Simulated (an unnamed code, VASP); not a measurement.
# Two plane-wave programs on BiTe

File INCAR:

```
PREC     = Accurate       # precision mode
ENCUT    = 520            # plane-wave cutoff, eV
EDIFF    = 1E-6           # SCF threshold, eV
ISMEAR   = 0              # smearing method
SIGMA    = 0.15           # smearing width, eV
LREAL    = False          # projectors in reciprocal space
LASPH    = True           # aspherical terms in the spheres
NELM     = 60             # most SCF steps
ALGO     = Normal         # electronic algorithm
ISIF     = 2              # what is computed and relaxed
LWAVE    = False          # write WAVECAR
LCHARG   = False          # write CHGCAR
GGA      = PS             # functional
NBANDS   = 18             # bands
```

Contents of KPOINTS:

```
regular mesh
0
Gamma
  16 16 16
```

Contents of POSCAR:

```
BiTe
1.0
    0.0239786537      3.1971538327      3.1971538327
    3.1971538327      0.0239786537      3.1971538327
    3.2211324864      3.2211324864      0.0000000000
Bi Te
1 1
Direct
    0.0000000000      0.0000000000      0.0000000000
    0.5000000000      0.5000000000      0.5000000000
```

Input for the unnamed code:

```yaml
crystal:
  lattice:
    - [0.0239786537, 3.1971538327, 3.1971538327]
    - [3.1971538327, 0.0239786537, 3.1971538327]
    - [3.2211324864, 3.2211324864, 0.0]
  atoms:
    - { symbol: Bi, position: [0.0, 0.0, 0.0] }
    - { symbol: Te, position: [0.5, 0.5, 0.5] }
basis:
  ecutwfc: 420
kpoints:
  mp_grid: { grid: [16, 16, 16] }
hamiltonian:
  xc: pbesol
scf:
  occupations: { method: gaussian, width: 0.15 }
output:
  forces: true
  stress: true
  eigenvalues: true
```

Change from the starting cell: strain +0.0150 x Voigt [0, 0, 0, 0, 0, 1], atoms carried along.

Alike in both runs: task single point; functional PBEsol; k mesh 16 × 16 × 16; occupations gaussian, width 0.15 eV; no spin polarisation.

|  | VASP | unnamed code |
| --- | --- | --- |
| version | VASP 6.6.1 | unnamed code |
| potentials or method | VASP PAW PBE potentials, release 64 (Bi_d, Te) | scalar-relativistic, plane waves, PAW |
| plane-wave cutoff (eV) | 520 | 420 |
| valence electrons in the cell | 21 | 31 |

```csv
,VASP,unnamed code,unnamed code less VASP
gap on the k mesh at the Fermi level (eV),none,none,-
pressure (GPa),0.0,0.0,+0.01
```

VASP's potentials were made for PBE, not for PBEsol. A gap of «none» marks a metal or a gap that the smearing closes. VASP's potentials hold 21 valence electrons a cell and the unnamed code's 31, so a difference there can come from the potentials and not from the codes.

Spin-orbit coupling is off throughout.

Run times:

|  | unnamed code | VASP |
| --- | --- | --- |
| wall time | 41 s | not given |
| run on | 1 thread | 1 core |
| processor | Arm Neoverse V1 | Intel Xeon 6975P-C (Granite Rapids) |
| launch command | `dft run input.yaml --threads 1 --pin off --max-ram 2560MiB --backend cpu --events-out ev --progress --plain --runs-dir out` | `mpirun -np 1 vasp_std > vasp.out` |

Each run was timed once on a shared host, so it is rough. A run may also have computed things that aren't shown. The unnamed code was a development build. These times show the scale of the cost.
